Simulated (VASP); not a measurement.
Write the native input for VASP 6.6.1 that does the following.

```yaml
Task: relaxation of cell and atoms
Functional: PBE
Potentials_or_basis: VASP PAW PBE potentials, release 64 (Pd, Pt)
Cutoff: 600 eV
k_mesh: 4 × 4 × 5
Occupations: gaussian, width 0.2 eV
Spin: no spin polarisation
Dipole_correction: no
Further_INCAR_settings: ALGO = Normal; EDIFF = 1e-07; IBRION = 2; EDIFFG = -0.08; NSW = 36; ISIF = 3
```

The structure of Pd4Pt lies in POSCAR:

```
Pd4Pt
1.0
    4.8679387400      0.0000000000      0.0000000000
    0.0000000000      4.8679387400      0.0000000000
    0.0000000000      0.0000000000      3.4451613400
Pd Pt
4 1
Direct
    0.2889851500      0.0000000000      0.0000000000
    0.7110148500      0.0000000000      0.0000000000
    0.0000000000      0.2889851500      0.0000000000
    0.0000000000      0.7110148500      0.0000000000
    0.5000000000      0.5000000000      0.5000000000
```

The cell was generated, and may not be a known phase.

These files were run (other wordings do the same):

INCAR

```
SYSTEM = Pd4Pt
PREC = Accurate
ENCUT = 600
EDIFF = 1E-7
ISMEAR = 0
SIGMA = 0.2
LREAL = .FALSE.
LASPH = .TRUE.
NELM = 100
ALGO = Normal
ISIF = 3
LWAVE = .FALSE.
LCHARG = .FALSE.
GGA = PE
IBRION = 2
NSW = 36
EDIFFG = -0.08
```

KPOINTS

```
regular mesh
0
G
  4 4 5
  0 0 0
```

Potentials or basis: VASP PAW PBE potentials, release 64 (Pd, Pt).

Launch:

```console
$ cat potpaw_PBE.64/Pd/POTCAR potpaw_PBE.64/Pt/POTCAR > POTCAR
$ mpirun -np 1 vasp_std > vasp.out
```

Results of the run:

```
Relaxed volume                        : 18.57 Å³/atom
Relaxed cell                          : a = 5.982 Å, b = 5.982 Å, c = 2.595 Å, α = 90.00°, β = 90.00°, γ = 90.00°
Space group after relaxing (to 0.1 Å) : P4/mmm (No. 123)
Pressure after relaxing               : -0.2 GPa
Largest force after relaxing          : 0.052 eV/Å
Band gap on the k mesh                : zero (bands 25 and 26 overlap by 1.20 eV)
```

Caveat: the k points lie up to 0.48 Å⁻¹ apart in the final cell, too coarse for converged energies and pressures of a metal; a cell axis changed by over 15 % at a fixed basis, so the end point is rough; spin-orbit coupling is left out, which moves the levels of the heavy elements; the relaxation stopped at a loose force limit of 0.08 eV/Å, so its end isn't a converged minimum.

Wall time 23 min on 1 thread of AMD EPYC 7R43 64-Core Processor (Zen 3), with other jobs on the host, peak memory 0.2 GiB.
